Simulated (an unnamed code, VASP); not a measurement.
**Au in VASP and in the unnamed code**

```
Au
1.0
    -6.12564    6.12564    0.00000
    -6.12564    0.00000    6.12564
     0.00000    6.12564    6.12564
Au
26
Cartesian
  -2.0047 2.0047 0.0000
  -2.0047 0.0000 2.0047
  0.0000 2.0047 2.0047
  -4.1209 4.1209 0.0000
  -4.0814 2.0443 2.0443
  -2.0443 4.0814 2.0443
  -4.1209 0.0000 4.1209
  -2.0443 2.0443 4.0814
  0.0000 4.1209 4.1209
  -6.1256 4.1209 2.0047
  -4.1209 6.1256 2.0047
  -6.1256 2.0047 4.1209
  -4.0814 4.0814 4.0814
  -2.0047 6.1256 4.1209
  -4.1209 2.0047 6.1256
  -2.0047 4.1209 6.1256
  -8.1699 4.0814 4.0814
  -6.1256 6.1256 4.0744
  -4.0814 8.1699 4.0814
  -6.1256 4.0744 6.1256
  -4.0744 6.1256 6.1256
  -4.0814 4.0814 8.1699
  -8.1768 6.1256 6.1256
  -6.1256 8.1768 6.1256
  -6.1256 6.1256 8.1768
  -8.1699 8.1699 8.1699
```

Change from the starting cell: Au vacancy (site a), charge +0, atoms relaxed at the host's cell.

Alike in both runs: functional PBEsol; k mesh 4 × 4 × 4; occupations gaussian, width 0.1 eV; no spin polarisation.

The unnamed code relaxed the structure, and its values are those at the end. VASP's run is a single point on that final structure, the one shown.

|  | VASP | unnamed code |
| --- | --- | --- |
| version | VASP 6.6.1 | unnamed code |
| potentials or method | VASP PAW PBE potentials, release 64 (Au) | scalar-relativistic, plane waves, PAW |
| plane-wave cutoff (eV) | 520 | 420 |
| valence electrons in the cell | 286 | 494 |

|  | VASP | unnamed code | unnamed code less VASP |
| --- | --- | --- | --- |
| gap on the k mesh at the Fermi level (eV) | none | none | - |
| rms of the force components (eV/Å) | 0.004 | 0.004 | 0.0000 |

VASP's potentials were made for PBE, not for PBEsol. A gap of «none» marks a metal or a gap that the smearing closes. VASP's potentials hold 286 valence electrons a cell and the unnamed code's 494, so a difference there can come from the potentials and not from the codes.

Neither program's run includes spin-orbit coupling.

Run times:

- unnamed code: 71 s of wall time on 4 threads of an Intel Xeon at 2.7 GHz, started by `dft run input.yaml --threads 4 --pin off --max-ram 8192MiB --backend cpu --events-out ev --progress --plain --runs-dir out`.

Each time is that of a single run on a host shared with other jobs, which can slow it. The unnamed code's time covers its whole relaxation, of 3 steps. The unnamed code was a development build.
